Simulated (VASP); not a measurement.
# GaN (F-43m) in VASP: notebook

The runs below take GaN through single point, relaxation of cell and atoms, with PBE.

Everything below comes from runs of VASP 6.6.1. Logs are shortened: lines on timing, memory, paths and dates and some standing lists are left out, and cuts for length are marked.

### Step 1. The cell of the first run

It takes space group F-43m (No. 216, cubic). The conventional cell has a = 4.548 Å, b = 4.548 Å, c = 4.548 Å, α = 90.00°, β = 90.00°, γ = 90.00°. Within 2.6 Å of Ga (site symmetry -43m) lie 4 N at 1.97 Å. Within 2.6 Å of N (site symmetry -43m) lie 4 Ga at 1.97 Å.

### Step 2. Single point, PBE

INCAR

```
PREC     = Accurate       # precision mode
ENCUT    = 600            # plane-wave cutoff, eV
EDIFF    = 1E-6           # SCF threshold, eV
ISMEAR   = 0              # smearing method
SIGMA    = 0.02           # smearing width, eV
LREAL    = False          # projectors in reciprocal space
LASPH    = True           # aspherical terms in the spheres
NELM     = 120            # most SCF steps
ALGO     = Normal         # electronic algorithm
ISIF     = 2              # what is computed and relaxed
LWAVE    = False          # write WAVECAR
LCHARG   = False          # write CHGCAR
GGA      = PE             # functional
NBANDS   = 16             # bands
GGA_COMPAT= False
```

KPOINTS

```
Automatic mesh
0
Gamma
  10 10 10
```

POSCAR

```
GaN
1.0
    0.0000000000      2.2741585854      2.2741585854
    2.2741585854      0.0000000000      2.2741585854
    2.2741585854      2.2741585854      0.0000000000
Ga N
1 1
Direct
    0.0000000000      0.0000000000      0.0000000000
    0.7500000000      0.7500000000      0.7500000000
```

Potentials or basis: VASP PAW PBE potentials, release 64 (Ga_d, N).

On the command line:

```
> cat potpaw_PBE.64/Ga_d/POTCAR potpaw_PBE.64/N/POTCAR > POTCAR
> mpirun -np 1 vasp_std > vasp.out
```

OUTCAR:

```text
PREC = Accurate
   ENCUT = 600
   EDIFF = 1E-6
   ISMEAR = 0
   LREAL = False
   LASPH = True
   NELM = 120
   ISIF = 2
   GGA = PE

 ion  position               nearest neighbor table
   1  0.000  0.000  0.000-   2 1.97   2 1.97   2 1.97   2 1.97
   2  0.750  0.750  0.750-   1 1.97   1 1.97   1 1.97   1 1.97

  LATTYP: Found a face centered cubic cell.
 ALAT       =     4.5483171708

  Lattice vectors:

 A1 = (   0.0000000000,   2.2741585854,   2.2741585854)
 A2 = (   2.2741585854,   0.0000000000,   2.2741585854)
 A3 = (   2.2741585854,   2.2741585854,   0.0000000000)

Analysis of symmetry for initial positions (statically):
=====================================================================
 Subroutine PRICEL returns:
 Original cell was already a primitive cell.

 Routine SETGRP: Setting up the symmetry group for a
 face centered cubic supercell.

 Subroutine GETGRP returns: Found 24 space group operations
 (whereof 24 operations were pure point group operations)
 out of a pool of 48 trial point group operations.

The static configuration has the point symmetry T_d .

Analysis of symmetry for dynamics (positions and initial velocities):
=====================================================================
 Subroutine PRICEL returns:
 Original cell was already a primitive cell.

 Routine SETGRP: Setting up the symmetry group for a
 face centered cubic supercell.

 Subroutine GETGRP returns: Found 24 space group operations
 (whereof 24 operations were pure point group operations)
 out of a pool of 48 trial point group operations.

The dynamic configuration has the point symmetry T_d .

 Subroutine INISYM returns: Found 24 space group operations
 (whereof 24 operations are pure point group operations),
 and found     1 'primitive' translations

----------------------------------------------------------------------------------------

                                     Primitive cell

  volume of cell :      23.5230

  direct lattice vectors                    reciprocal lattice vectors
     0.000000000  2.274158585  2.274158585    -0.219861536  0.219861536  0.219861536
     2.274158585  0.000000000  2.274158585     0.219861536 -0.219861536  0.219861536
     2.274158585  2.274158585  0.000000000     0.219861536  0.219861536 -0.219861536

  length of vectors
     3.216145914  3.216145914  3.216145914     0.380811351  0.380811351  0.380811351

  position of ions in fractional coordinates (direct lattice)
     0.000000000  0.000000000  0.000000000
     0.750000000  0.750000000  0.750000000
[... 72 lines left out ...]
   LNONCOLLINEAR =      F non collinear calculations
   LSORBIT =      F    spin-orbit coupling
   LASPH  =      T    aspherical Exc in radial PAW
   ENCUT  =  600.0 eV  44.10 Ry    6.64 a.u.   6.42  6.42  6.42*2*pi/ulx,y,z
   NELM   =    120;   NELMIN=  2; NELMDL= -5     # of ELM steps
   EDIFF  = 0.1E-05   stopping-criterion for ELM
   LREAL  =      F    real-space projection
   EDIFFG = 0.1E-04   stopping-criterion for IOM
   NSW    =      0    number of steps for IOM
   IBRION =     -1    ionic relax: 0-MD 1-quasi-New 2-CG
   NFREE  =      0    steps in history (QN), initial steepest desc. (CG)
   ISIF   =      2    stress and relaxation
   ISYM   =      2    0-nonsym 1-usesym 2-fastsym
   POTIM  = 0.5000    time-step for ionic-motion
   TEBEG  =    0.0;   TEEND  =   0.0 temperature during run
   PSTRESS=    0.0 pullay stress
   NELECT =      18.0000    total number of electrons
   NUPDOWN=      -1.0000    fix difference up-down
   EMIN   =  10.00;   EMAX   =-10.00  energy-range for DOS
   EFERMI =   0.00;   METHOD = LEGACY
   ISMEAR =     0;   SIGMA  =   0.02  broadening in eV -4-tet -1-fermi 0-gaus
   EFERMI_NEDOS =   21; number of points for ismear=-14 and -15
   IALGO  =     38    algorithm
   IMIX   =      4    mixing-type and parameters
     AMIX     =   0.40;   BMIX     =  1.00
     AMIX_MAG =   1.60;   BMIX_MAG =  1.00
  volume/ion in A,a.u.               =      11.76        79.37
  Fermi-wavevector in a.u.,A,eV,Ry     =   1.497390  2.829657 30.506667  2.242177
  Thomas-Fermi vector in A             =   2.609284
   LORBIT       =      0    0 simple, 1 ext, 2 COOP (PROOUT), +10 PAW based schemes
   GGA     = PE    functional components
   LHFCALC =     F    Hartree Fock is set to
   AEXX    =    0.0000 exact exchange contribution
   IVDW    =     0    specifies the selected vdW correction
   LEPSILON=     F    determine dielectric tensor
   LRPA    =     F    only Hartree local field effects (RPA)
 non-spin polarized calculation
 Gauss-broadening in eV      SIGMA  =   0.02
  energy-cutoff  :      600.00
  volume of cell :       23.52
 maximum number of plane-waves:       801
 NGX is ok and might be reduce to    28

 number of electron      18.0000002 magnetization

 Free energy of the ion-electron system (eV)
  ---------------------------------------------------
  ext. energy  EPLUGINS =         0.00000000
  ---------------------------------------------------
  free energy    TOTEN  =       -12.15504252 eV

  energy without entropy =      -12.15504252  energy(sigma->0) =      -12.15504252

 E-fermi :   5.0775     XC(G=0): -11.5214

 val. band max:        4.9879937865   @ k =   0.0000   0.0000   0.0000
 cond. band min:       6.5357268878   @ k =   0.0000   0.0000   0.0000
 fundamental gap:      1.5477331014
 Fermi energy:         5.0774752909

 k-point     1 :       0.0000    0.0000    0.0000
  band No.  band energies     occupation
      1     -10.7163      2.00000
      2      -8.4350      2.00000
      3      -8.4350      2.00000
      4      -8.4350      2.00000
      5      -8.1421      2.00000
      6      -8.1421      2.00000
[... 433 lines left out ...]
      3      -8.2286      2.00000
      4      -8.2285      2.00000
      5      -8.0862      2.00000
      6      -7.1852      2.00000
[... 8 lines left out ...]
     15      26.8498      0.00000
     16      27.1184      0.00000

 [... further k-points ...]
[... 5 lines left out ...]
  --------------------------------------------------------------------------------------
  -------------------------------------------------------------------------------------
  Total       -0.0035364     -0.0035364     -0.0035364     -0.0000000     -0.0000000      0.0000000
  in kB       -0.2408713     -0.2408713     -0.2408713     -0.0000000     -0.0000000      0.0000000
  external PRESSURE =      -0.2408713 kB  Pullay stress =       0.0000000 kB

 VOLUME and BASIS-vectors are now :
 -----------------------------------------------------------------------------
  energy-cutoff  :      600.00
  volume of cell :       23.52
      direct lattice vectors                 reciprocal lattice vectors
     0.000000000  2.274158585  2.274158585    -0.219861536  0.219861536  0.219861536
     2.274158585  0.000000000  2.274158585     0.219861536 -0.219861536  0.219861536
     2.274158585  2.274158585  0.000000000     0.219861536  0.219861536 -0.219861536

 POSITION                                       TOTAL-FORCE (eV/Angst)
 -----------------------------------------------------------------------------------
      0.00000      0.00000      0.00000        -0.000000     -0.000000     -0.000000
      3.41124      3.41124      3.41124         0.000000      0.000000      0.000000
 -----------------------------------------------------------------------------------
    total drift:                               -0.000000     -0.000000     -0.000000

  FREE ENERGIE OF THE ION-ELECTRON SYSTEM (eV)
  ---------------------------------------------------
  free  energy   TOTEN  =       -12.1550425155 eV

  energy  without entropy=      -12.1550425155  energy(sigma->0) =      -12.15504252
```

OSZICAR:

```text
N       E                     dE             d eps       ncg     rms          rms(c)
DAV:   1     0.913245654081E+02    0.91325E+02   -0.10117E+04  1656   0.217E+03
DAV:   2    -0.741877386283E+01   -0.98743E+02   -0.91545E+02  1768   0.362E+02
DAV:   3    -0.140318060125E+02   -0.66130E+01   -0.65878E+01  1688   0.777E+01
DAV:   4    -0.141121963599E+02   -0.80390E-01   -0.80378E-01  1960   0.932E+00
DAV:   5    -0.141131372511E+02   -0.94089E-03   -0.94088E-03  1776   0.886E-01    0.761E+00
DAV:   6    -0.121563865976E+02    0.19568E+01   -0.49473E+00  2288   0.394E+01    0.268E+00
DAV:   7    -0.121624408842E+02   -0.60543E-02   -0.31636E-01  1608   0.674E+00    0.174E+00
DAV:   8    -0.121590665678E+02    0.33743E-02   -0.63724E-02  1736   0.334E+00    0.802E-01
DAV:   9    -0.121547367744E+02    0.43298E-02   -0.14360E-02  2264   0.270E+00    0.214E-01
DAV:  10    -0.121551298710E+02   -0.39310E-03   -0.14619E-03  1720   0.533E-01    0.105E-01
DAV:  11    -0.121550365932E+02    0.93278E-04   -0.28411E-04  2288   0.279E-01    0.702E-03
DAV:  12    -0.121550426719E+02   -0.60787E-05   -0.30896E-05  1712   0.601E-02    0.882E-03
DAV:  13    -0.121550425155E+02    0.15640E-06   -0.10429E-06  1520   0.163E-02
   1 F= -.12155043E+02 E0= -.12155043E+02  d E =-.685609E-13
```

It took 20 s on 1 thread of Intel Xeon 8481C, shared host; peak memory 0.17 GiB.

What came out:

* Free energy: -12.1550 eV
* Pressure: 0.0 GPa
* Band gap on the k mesh: 1.55 eV

### Step 3. Relaxation of cell and atoms, PBE

This run uses another cell than the first one, of 11.44 Å³/atom.

INCAR

```
PREC     = Accurate       # precision mode
ENCUT    = 600            # plane-wave cutoff, eV
EDIFF    = 1E-7           # SCF threshold, eV
ISMEAR   = 0              # smearing method
SIGMA    = 0.02           # smearing width, eV
LREAL    = False          # projectors in reciprocal space
LASPH    = True           # aspherical terms in the spheres
NELM     = 120            # most SCF steps
ALGO     = Normal         # electronic algorithm
ISIF     = 3              # what is computed and relaxed
LWAVE    = False          # write WAVECAR
LCHARG   = False          # write CHGCAR
GGA      = PE             # functional
IBRION   = 2              # ionic algorithm
NSW      = 100            # ionic steps
EDIFFG   = -0.002         # ionic threshold
GGA_COMPAT= False        
NELMIN   = 4
```

KPOINTS is that of step 2.

POSCAR

```
GaN
1.0
    0.0000000000      2.2535006075      2.2535006075
    2.2535006075      0.0000000000      2.2535006075
    2.2535006075      2.2535006075      0.0000000000
Ga N
1 1
Direct
    0.0000000000      0.0000000000      0.0000000000
    0.7500000000      0.7500000000      0.7500000000
```

Potentials or basis: VASP PAW PBE potentials, release 64 (Ga_d, N).

On the command line:

```
> cat potpaw_PBE.64/Ga_d/POTCAR potpaw_PBE.64/N/POTCAR > POTCAR
> mpirun -np 1 vasp_std > vasp.out
```

OUTCAR:

```text
PREC = Accurate
   ENCUT = 600
   EDIFF = 1E-7
   ISMEAR = 0
   LREAL = False
   LASPH = True
   NELM = 120
   ISIF = 3
   GGA = PE
   IBRION = 2
   NSW = 100
   EDIFFG = -0.002
   NELMIN = 4

 ion  position               nearest neighbor table
   1  0.000  0.000  0.000-   2 1.95   2 1.95   2 1.95   2 1.95
   2  0.750  0.750  0.750-   1 1.95   1 1.95   1 1.95   1 1.95

  LATTYP: Found a face centered cubic cell.
 ALAT       =     4.5070012150

  Lattice vectors:

 A1 = (   0.0000000000,   2.2535006075,   2.2535006075)
 A2 = (   2.2535006075,   0.0000000000,   2.2535006075)
 A3 = (   2.2535006075,   2.2535006075,   0.0000000000)

Analysis of symmetry for initial positions (statically):
[... 261 lines left out ...]
 fundamental gap:      1.5482479013
 Fermi energy:         5.1648321002

 k-point     1 :       0.0000    0.0000    0.0000
  band No.  band energies     occupation
      1     -10.7162      2.00000
      2      -8.4342      2.00000
      3      -8.4342      2.00000
      4      -8.4342      2.00000
      5      -8.1412      2.00000
      6      -8.1412      2.00000
      7       4.9886      2.00000
      8       4.9886      2.00000
      9       4.9886      2.00000
     10       6.5369      0.00000
     11      15.1196      0.00000
     12      15.1196      0.00000
     13      15.1196      0.00000
[... 354 lines left out ...]
  band No.  band energies     occupation
      1      -9.8381      2.00000
      2      -8.3103      2.00000
      3      -8.2277      2.00000
      4      -8.2276      2.00000
      5      -8.0852      2.00000
      6      -7.1845      2.00000
      7       0.0288      2.00000
      8       2.6000      2.00000
      9       2.9142      2.00000
     10       9.4036      0.00000
     11      11.9351      0.00000
     12      15.6607      0.00000
     13      17.6057      0.00000

 [... further k-points ...]
[... 5 lines left out ...]
  --------------------------------------------------------------------------------------
  -------------------------------------------------------------------------------------
  Total       -0.0025958     -0.0025958     -0.0025958      0.0000000      0.0000000      0.0000000
  in kB       -0.1768176     -0.1768176     -0.1768176      0.0000000      0.0000000      0.0000000
  external PRESSURE =      -0.1768176 kB  Pullay stress =       0.0000000 kB
[... 17 lines left out ...]
  FREE ENERGIE OF THE ION-ELECTRON SYSTEM (eV)
  ---------------------------------------------------
  free  energy   TOTEN  =       -12.1541525328 eV

  energy  without entropy=      -12.1541525328  energy(sigma->0) =      -12.15415253

 reached required accuracy - stopping structural energy minimisation
```

OSZICAR:

```text
N       E                     dE             d eps       ncg     rms          rms(c)
DAV:   1     0.927000082046E+02    0.92700E+02   -0.10576E+04  1326   0.271E+03
DAV:   2    -0.654195284471E+01   -0.99242E+02   -0.93964E+02  1415   0.378E+02
DAV:   3    -0.140152220320E+02   -0.74733E+01   -0.74269E+01  1367   0.938E+01
[... 25 lines left out ...]
DAV:   3    -0.121561506307E+02    0.15130E-01   -0.17417E-02  1502   0.504E+00    0.198E-01
DAV:   4    -0.121541480004E+02    0.20026E-02   -0.22835E-03  1592   0.785E-01    0.133E-02
DAV:   5    -0.121541546672E+02   -0.66668E-05   -0.13861E-04  1457   0.177E-01    0.140E-02
DAV:   6    -0.121541524275E+02    0.22397E-05   -0.34163E-06  1463   0.241E-02    0.917E-03
DAV:   7    -0.121541524665E+02   -0.39016E-07   -0.14352E-06  1457   0.190E-02    0.296E-03
DAV:   8    -0.121541525328E+02   -0.66245E-07   -0.97867E-08   911   0.918E-03
   3 F= -.12154153E+02 E0= -.12154153E+02  d E =-.946943E-02
```

It took 48 s on 1 thread of Intel Xeon (Emerald Rapids), shared host; peak memory 0.18 GiB.

Results:

| Property | Result |
| --- | --- |
| Free energy | -12.1542 eV |
| Relaxed volume | 11.76 Å³/atom |
| Relaxed cell | a = 3.216 Å, b = 3.216 Å, c = 3.216 Å, α = 60.00°, β = 60.00°, γ = 60.00° |
| Space group after relaxing (to 0.1 Å) | F-43m (No. 216) |
| Energy gained by relaxing | 4.7 meV/atom |
| Ionic steps | 3 |
| Pressure after relaxing | 0.0 GPa |
| Band gap on the k mesh | 1.55 eV |

Step by step:
| step | energy change (eV) | largest force (eV/Å) | pressure (GPa) | volume (Å³) |
| --- | --- | --- | --- | --- |
| 1 | 0.0000 | 0.0000 | 4.92 | 22.89 |
| 2 | -0.0029 | 0.0000 | -3.73 | 24.07 |
| 3 | -0.0095 | 0.0000 | -0.02 | 23.52 |

Final structure:
```
Ga N
1.0
     0.00000    2.27410    2.27410
     2.27410    0.00000    2.27410
     2.27410    2.27410    0.00000
Ga N
1 1
Direct
  0.00000 0.00000 0.00000
  0.75000 0.75000 0.75000
```
